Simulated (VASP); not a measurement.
# P (Pm-3m) in VASP: further runs

P is run at these levels: PBEsol; tasks: relaxation of shape and atoms at fixed volume.

Program: VASP 6.6.1. These are calculated values, not measurements. Logs are shortened: lines on timing, memory, paths and dates and some standing lists are left out, and cuts for length are marked.

## Step 1: The cell of the first run

It takes space group Pm-3m (No. 221, cubic). The conventional cell has a = 2.397 Å, b = 2.397 Å, c = 2.397 Å, α = 90.00°, β = 90.00°, γ = 90.00°. Within 3.2 Å of P (site symmetry m-3m) lie 6 P at 2.40 Å.

This isn't the form of P at room conditions, which is orthorhombic.

## Step 2: Relaxation of shape and atoms at fixed volume, PBEsol (13.77 Å³/atom)

INCAR reads:

```
PREC     = Accurate       # precision mode
ENCUT    = 600            # plane-wave cutoff, eV
EDIFF    = 1E-6           # SCF threshold, eV
ISMEAR   = 0              # smearing method
SIGMA    = 0.1            # smearing width, eV
LREAL    = False          # projectors in reciprocal space
LASPH    = True           # aspherical terms in the spheres
NELM     = 80             # most SCF steps
ALGO     = Normal         # electronic algorithm
ISIF     = 4              # what is computed and relaxed
LWAVE    = False          # write WAVECAR
LCHARG   = False          # write CHGCAR
GGA      = PS             # functional
IBRION   = 2              # ionic algorithm
NSW      = 50             # ionic steps
EDIFFG   = -0.01          # ionic threshold
```

KPOINTS reads:

```
regular mesh
0
Gamma
  18 18 18
```

POSCAR reads:

```
P
1.0
    2.3971429857      0.0000000000      0.0000000000
    0.0000000000      2.3971429857      0.0000000000
    0.0000000000      0.0000000000      2.3971649589
P
1
Direct
    0.0000000000      0.0000000000      0.0000000000
```

Potentials or basis: VASP PAW PBE potentials, release 64 (P).

Started as:

```console
cat potpaw_PBE.64/P/POTCAR > POTCAR
mpirun -np 1 vasp_std > vasp.out
```

OUTCAR:

```text
PREC = Accurate
   ENCUT = 600
   EDIFF = 1E-6
   ISMEAR = 0
   LREAL = False
   LASPH = True
   NELM = 80
   ISIF = 4
   GGA = PS
   IBRION = 2
   NSW = 50
   EDIFFG = -0.01

 ion  position               nearest neighbor table
   1  0.000  0.000  0.000-

  LATTYP: Found a simple cubic cell.
 ALAT       =     2.3971429857

  Lattice vectors:

 A1 = (   2.3971429857,   0.0000000000,   0.0000000000)
 A2 = (   0.0000000000,   2.3971429857,   0.0000000000)
 A3 = (   0.0000000000,   0.0000000000,   2.3971649589)

Analysis of symmetry for initial positions (statically):
=====================================================================
 Subroutine PRICEL returns:
 Original cell was already a primitive cell.

 Routine SETGRP: Setting up the symmetry group for a
 simple cubic supercell.

 Subroutine GETGRP returns: Found 48 space group operations
 (whereof 48 operations were pure point group operations)
 out of a pool of 48 trial point group operations.

The static configuration has the point symmetry O_h .

Analysis of symmetry for dynamics (positions and initial velocities):
=====================================================================
 Subroutine PRICEL returns:
 Original cell was already a primitive cell.

 Routine SETGRP: Setting up the symmetry group for a
 simple cubic supercell.

 Subroutine GETGRP returns: Found 48 space group operations
 (whereof 48 operations were pure point group operations)
 out of a pool of 48 trial point group operations.

The dynamic configuration has the point symmetry O_h .

 Subroutine INISYM returns: Found 48 space group operations
 (whereof 48 operations are pure point group operations),
 and found     1 'primitive' translations

----------------------------------------------------------------------------------------

                                     Primitive cell

  volume of cell :      13.7748

  direct lattice vectors                    reciprocal lattice vectors
     2.397142986  0.000000000  0.000000000     0.417163267  0.000000000  0.000000000
     0.000000000  2.397142986  0.000000000     0.000000000  0.417163267  0.000000000
     0.000000000  0.000000000  2.397164959     0.000000000  0.000000000  0.417159443

  length of vectors
     2.397142986  2.397142986  2.397164959     0.417163267  0.417163267  0.417159443

  position of ions in fractional coordinates (direct lattice)
     0.000000000  0.000000000  0.000000000

  ion indices of the primitive-cell ions
   primitive index   ion index
                 1           1

----------------------------------------------------------------------------------------

 KPOINTS: regular mesh

Automatic generation of k-mesh.
 Grid dimensions read from file:
 generate k-points for:   18   18   18

 Generating k-lattice:

  Cartesian coordinates                     Fractional coordinates (reciprocal lattice)
     0.023175737  0.000000000  0.000000000     0.055555556  0.000000000  0.000000000
     0.000000000  0.023175737  0.000000000     0.000000000  0.055555556  0.000000000
     0.000000000  0.000000000  0.023175525     0.000000000  0.000000000  0.055555556

  Length of vectors
     0.023175737  0.023175737  0.023175525

  Shift w.r.t. Gamma in fractional coordinates (k-lattice)
     0.000000000  0.000000000  0.000000000

 Subroutine IBZKPT returns following result:
 ===========================================

 Found    220 irreducible k-points:

 Following reciprocal coordinates:
            Coordinates               Weight
  0.000000  0.000000  0.000000      1.000000
  0.055556  0.000000  0.000000      6.000000
  0.111111  0.000000  0.000000      6.000000
  0.166667  0.000000  0.000000      6.000000
  0.222222  0.000000  0.000000      6.000000
  0.277778  0.000000  0.000000      6.000000
[... 16 lines left out ...]
  0.277778  0.111111  0.000000     24.000000
  0.333333  0.111111  0.000000     24.000000
 [... further k-points ...]
   k-points           NKPTS =    220   k-points in BZ     NKDIM =    220   number of bands    NBANDS=      6
   number of dos      NEDOS =    301   number of ions     NIONS =      1
   total plane-waves  NPLWV =   8000
   dimension x,y,z NGX =    20 NGY =   20 NGZ =   20
   dimension x,y,z NGXF=    40 NGYF=   40 NGZF=   40
   ions per type =               1
   NGX,Y,Z   is equivalent  to a cutoff of  13.87, 13.87, 13.87 a.u.
   NGXF,Y,Z  is equivalent  to a cutoff of  27.74, 27.74, 27.74 a.u.
 SYSTEM =  unknown system
   PREC   = accura    normal or accurate (medium, high low for compatibility)
   ISTART =      0    job   : 0-new  1-cont  2-samecut
   ICHARG =      2    charge: 1-file 2-atom 10-const
   ISPIN  =      1    spin polarized calculation?
   LNONCOLLINEAR =      F non collinear calculations
   LSORBIT =      F    spin-orbit coupling
   LASPH  =      T    aspherical Exc in radial PAW
   ENCUT  =  600.0 eV  44.10 Ry    6.64 a.u.   4.79  4.79  4.79*2*pi/ulx,y,z
   NELM   =     80;   NELMIN=  2; NELMDL= -5     # of ELM steps
   EDIFF  = 0.1E-05   stopping-criterion for ELM
   LREAL  =      F    real-space projection
   EDIFFG = -.1E-01   stopping-criterion for IOM
   NSW    =     50    number of steps for IOM
   IBRION =      2    ionic relax: 0-MD 1-quasi-New 2-CG
   NFREE  =      1    steps in history (QN), initial steepest desc. (CG)
   ISIF   =      4    stress and relaxation
   ISYM   =      2    0-nonsym 1-usesym 2-fastsym
   POTIM  = 0.5000    time-step for ionic-motion
   TEBEG  =    0.0;   TEEND  =   0.0 temperature during run
   PSTRESS=    0.0 pullay stress
   NELECT =       5.0000    total number of electrons
   NUPDOWN=      -1.0000    fix difference up-down
   EMIN   =  10.00;   EMAX   =-10.00  energy-range for DOS
   EFERMI =   0.00;   METHOD = LEGACY
   ISMEAR =     0;   SIGMA  =   0.10  broadening in eV -4-tet -1-fermi 0-gaus
   EFERMI_NEDOS =   21; number of points for ismear=-14 and -15
   IALGO  =     38    algorithm
   IMIX   =      4    mixing-type and parameters
     AMIX     =   0.40;   BMIX     =  1.00
     AMIX_MAG =   1.60;   BMIX_MAG =  1.00
  volume/ion in A,a.u.               =      13.77        92.96
  Fermi-wavevector in a.u.,A,eV,Ry     =   1.167803  2.206828 18.555132  1.363764
  Thomas-Fermi vector in A             =   2.304298
   LORBIT       =      0    0 simple, 1 ext, 2 COOP (PROOUT), +10 PAW based schemes
   GGA     = PS    functional components
   LHFCALC =     F    Hartree Fock is set to
   AEXX    =    0.0000 exact exchange contribution
   IVDW    =     0    specifies the selected vdW correction
   LEPSILON=     F    determine dielectric tensor
   LRPA    =     F    only Hartree local field effects (RPA)
 conjugate gradient relaxation of ions
 non-spin polarized calculation
 Gauss-broadening in eV      SIGMA  =   0.10
  energy-cutoff  :      600.00
  volume of cell :       13.77
 maximum number of plane-waves:       480
 NGX is ok and might be reduce to    20

 number of electron       4.9999994 magnetization

 Free energy of the ion-electron system (eV)
  ---------------------------------------------------
  ext. energy  EPLUGINS =         0.00000000
  ---------------------------------------------------
  free energy    TOTEN  =        -5.76016142 eV

  energy without entropy =       -5.75835363  energy(sigma->0) =       -5.75925752

 E-fermi :  10.3172     XC(G=0): -11.6196

 val. band max:       10.2778441442   @ k =   0.5000   0.2778   0.1111
 cond. band min:      10.3802396940   @ k =   0.5000   0.2778   0.2778
 fundamental gap:      0.1023955498
 Fermi energy:        10.3171655180

 k-point     1 :       0.0000    0.0000    0.0000
  band No.  band energies     occupation
      1      -6.6915      2.00000
      2      15.7155      0.00000
      3      15.7159      0.00000
      4      15.7159      0.00000
      5      17.1603      0.00000
      6      17.1604      0.00000

 k-point     2 :       0.0556    0.0000    0.0000
  band No.  band energies     occupation
      1      -6.6178      2.00000
      2      14.1765      0.00000
      3      15.7743      0.00000
      4      15.7747      0.00000
      5      17.2196      0.00000
      6      18.6090      0.00000

 k-point     3 :       0.1111    0.0000    0.0000
  band No.  band energies     occupation
      1      -6.3969      2.00000
      2      12.0994      0.00000
      3      15.9496      0.00000
      4      15.9500      0.00000
      5      17.3949      0.00000
      6      20.3612      0.00000

 k-point     4 :       0.1667    0.0000    0.0000
  band No.  band energies     occupation
      1      -6.0308      2.00000
      2      10.0447      1.99988
      3      16.2373      0.00000
      4      16.2376      0.00000
      5      17.6790      0.00000
      6      21.7906      0.00000

 k-point     5 :       0.2222    0.0000    0.0000
  band No.  band energies     occupation
      1      -5.5233      2.00000
      2       8.0738      2.00000
      3      16.6289      0.00000
      4      16.6293      0.00000
      5      18.0575      0.00000
      6      22.9229      0.00000
[... 136 lines left out ...]
 k-point    21 :       0.1667    0.1111    0.0000
  band No.  band energies     occupation
      1      -5.7367      2.00000
      2      10.2028      1.89410
      3      12.9075      0.00000
      4      16.4696      0.00000
      5      19.7151      0.00000
      6      23.5330      0.00000

 k-point    22 :       0.2222    0.1111    0.0000
  band No.  band energies     occupation
      1      -5.2295      2.00000
      2       8.2986      2.00000
      3      13.2678      0.00000
      4      16.8598      0.00000
      5      20.1800      0.00000
      6      24.6052      0.00000

 k-point    23 :       0.2778    0.1111    0.0000
  band No.  band energies     occupation
      1      -4.5881      2.00000
      2       6.4659      2.00000
      3      13.7620      0.00000
      4      17.3377      0.00000
      5      20.6810      0.00000
      6      24.8801      0.00000

 k-point    24 :       0.3333    0.1111    0.0000
  band No.  band energies     occupation
      1      -3.8272      2.00000
      2       4.7623      2.00000
      3      14.3304      0.00000
      4      17.8731      0.00000
      5      21.1927      0.00000
      6      23.9845      0.00000

 [... further k-points ...]

------------------------ aborting loop because EDIFF is reached ----------------------------------------

  FORCE on cell =-STRESS in cart. coord.  units (eV):
  Direction    XX          YY          ZZ          XY          YZ          ZX
  --------------------------------------------------------------------------------------
  -------------------------------------------------------------------------------------
  Total        0.3428402      0.3428402      0.3428465      0.0000000     -0.0000000     -0.0000000
  in kB       39.8764511     39.8764511     39.8771822      0.0000000     -0.0000000     -0.0000000
  external PRESSURE =      39.8766948 kB  Pullay stress =       0.0000000 kB

 VOLUME and BASIS-vectors are now :
 -----------------------------------------------------------------------------
  energy-cutoff  :      600.00
  volume of cell :       13.77
      direct lattice vectors                 reciprocal lattice vectors
     2.397142986  0.000000000  0.000000000     0.417163267  0.000000000  0.000000000
     0.000000000  2.397142986  0.000000000     0.000000000  0.417163267  0.000000000
     0.000000000  0.000000000  2.397164959     0.000000000  0.000000000  0.417159443

 POSITION                                       TOTAL-FORCE (eV/Angst)
 -----------------------------------------------------------------------------------
      0.00000      0.00000      0.00000         0.000000      0.000000      0.000000
 -----------------------------------------------------------------------------------
    total drift:                               -0.000000     -0.000000      0.000000

  FREE ENERGIE OF THE ION-ELECTRON SYSTEM (eV)
  ---------------------------------------------------
  free  energy   TOTEN  =        -5.7601614177 eV

  energy  without entropy=       -5.7583536280  energy(sigma->0) =       -5.75925752

 reached required accuracy - stopping structural energy minimisation
```

It took 21 s on 1 thread of Intel Xeon 8259CL, shared host; peak memory 0.13 GiB.

What came out:

```
Free energy             : -5.7602 eV
Pressure after relaxing : 4.0 GPa
Band gap on the k mesh  : zero (an odd number of electrons rules out a gap without spin polarisation)
```

Final structure:
```
CELL_PARAMETERS angstrom
2.39714 0.00000 0.00000
0.00000 2.39714 0.00000
0.00000 0.00000 2.39716
ATOMIC_POSITIONS crystal
P 0.00000 0.00000 0.00000
```

Caveat: the PAW data sets were made with another functional, which shifts forces and pressure a little; an odd number of electrons without spin polarisation forces a metal; a magnetic or distorted state may lie lower.

## Step 3: Relaxation of shape and atoms at fixed volume, PBEsol (14.63 Å³/atom)

This run uses another cell than the first one, of 14.63 Å³/atom.

INCAR reads:

```
PREC = Accurate
ENCUT = 600
EDIFF = 1E-6
ISMEAR = 0
SIGMA = 0.1
LREAL = False
LASPH = True
NELM = 60
ALGO = Normal
ISIF = 4
LWAVE = False
LCHARG = False
GGA = PS
IBRION = 2
NSW = 50
EDIFFG = -0.01
```

KPOINTS reads:

```
Automatic mesh
0
Gamma
  18 18 18
```

POSCAR reads:

```
P
1.0
    2.4455831676      0.0000000000      0.0000000000
    0.0000000000      2.4455831676      0.0000000000
    0.0000000000      0.0000000000      2.4456055849
P
1
Direct
    0.0000000000      0.0000000000      0.0000000000
```

Potentials or basis: VASP PAW PBE potentials, release 64 (P).

Started as:

```console
cat potpaw_PBE.64/P/POTCAR > POTCAR
mpirun -np 1 vasp_std > vasp.out
```

Wall time 19 s (1 thread of Intel Xeon 8259CL, shared host); peak memory 0.13 GiB.

It converged, with:

```yaml
Free_energy: -5.7614 eV
Pressure_after_relaxing: -3.1 GPa
Band_gap_on_the_k_mesh: zero (an odd number of electrons rules out a gap without spin polarisation)
```

Final structure:
```
P
1.0
     2.44558    0.00000    0.00000
     0.00000    2.44558    0.00000
     0.00000    0.00000    2.44561
P
1
Direct
  0.00000 0.00000 0.00000
```

Levels at points of the mesh, in eV from the Fermi level:
```csv
k point,band 1,band 2,band 3,band 4,band 5,band 6
"(0.00, 0.00, 0.00)",-16.38,5.06,5.07,5.07,6.92,6.92
"(0.50, 0.00, 0.00)",-12.06,-8.59,7.88,7.88,9.51,14.43
"(0.50, 0.50, 0.00)",-7.38,-5.18,-5.18,0.99,10.47,16.99
"(0.50, 0.50, 0.50)",-2.08,-2.08,-2.08,-1.60,4.73,4.73
```

Caveat: the PAW data sets were made with another functional, which shifts forces and pressure a little; an odd number of electrons without spin polarisation forces a metal; a magnetic or distorted state may lie lower.

## Step 4: Relaxation of shape and atoms at fixed volume, PBEsol (15.05 Å³/atom)

This run uses another cell than the first one, of 15.05 Å³/atom.

INCAR reads:

```
SYSTEM = P
  PREC = Accurate
  ENCUT = 600
  EDIFF = 1E-7
  ISMEAR = 0
  SIGMA = 0.1
  LREAL = .FALSE.
  LASPH = .TRUE.
  NELM = 60
  ALGO = Normal
  ISIF = 4
  LWAVE = .FALSE.
  LCHARG = .FALSE.
  GGA = PS
  IBRION = 2
  NSW = 50
  EDIFFG = -0.01
```

KPOINTS reads:

```
regular mesh
0
G
  18 18 18
  0 0 0
```

POSCAR reads:

```
P
1.0
    2.4690998330      0.0000000000      0.0000000000
    0.0000000000      2.4690998330      0.0000000000
    0.0000000000      0.0000000000      2.4691224659
P
1
Direct
    0.0000000000      0.0000000000      0.0000000000
```

Started as:

```console
cat potpaw_PBE.64/P/POTCAR > POTCAR
mpirun -np 1 vasp_std > vasp.out
```

It took 22 s on 1 thread of Intel Xeon 8259CL, shared host; peak memory 0.14 GiB.

Results (log left out):

```
Free energy             : -5.7490 eV
Pressure after relaxing : -6.2 GPa
Band gap on the k mesh  : zero (an odd number of electrons rules out a gap without spin polarisation)
```

Final structure:
```
CELL_PARAMETERS angstrom
2.46910 0.00000 0.00000
0.00000 2.46910 0.00000
0.00000 0.00000 2.46912
ATOMIC_POSITIONS crystal
P 0.00000 0.00000 0.00000
```

Levels at points of the mesh, in eV from the Fermi level:
```
           k point  band 1  band 2  band 3  band 4  band 5  band 6
(0.00, 0.00, 0.00)  -16.11    4.90    4.90    4.90    6.95    6.95
(0.50, 0.00, 0.00)  -11.93   -8.36    7.60    7.60    9.48   14.30
(0.50, 0.50, 0.00)   -7.43   -5.05   -5.05    1.15   10.07   16.81
(0.50, 0.50, 0.50)   -2.06   -2.06   -2.06   -1.93    4.81    4.81
```

Caveat: the PAW data sets were made with another functional, which shifts forces and pressure a little; an odd number of electrons without spin polarisation forces a metal; a magnetic or distorted state may lie lower.

## Step 5: The runs side by side

| cell | gap on the mesh (eV) | pressure (GPa) |
| --- | --- | --- |
| relaxed from a = 2.397 Å, 1 atom | none | 4.0 |
| relaxed from a = 2.446 Å, 1 atom | none | -3.1 |
| relaxed from a = 2.469 Å, 1 atom | none | -6.2 |

Alike in all rows: task relaxation of shape and atoms at fixed volume; level PBEsol; potentials or basis VASP PAW PBE potentials, release 64 (P); no spin polarisation; k mesh 18 × 18 × 18; cutoff (eV) 600; smearing gaussian 0.1 eV.

Caveats: the PAW data sets were made with another functional, which shifts forces and pressure a little; an odd number of electrons without spin polarisation forces a metal; a magnetic or distorted state may lie lower.

Total energies depend on the potentials used, so only differences within one code and one set of settings carry meaning.

The gap in the log of VASP goes by the Fermi energy; the results here count the filled bands.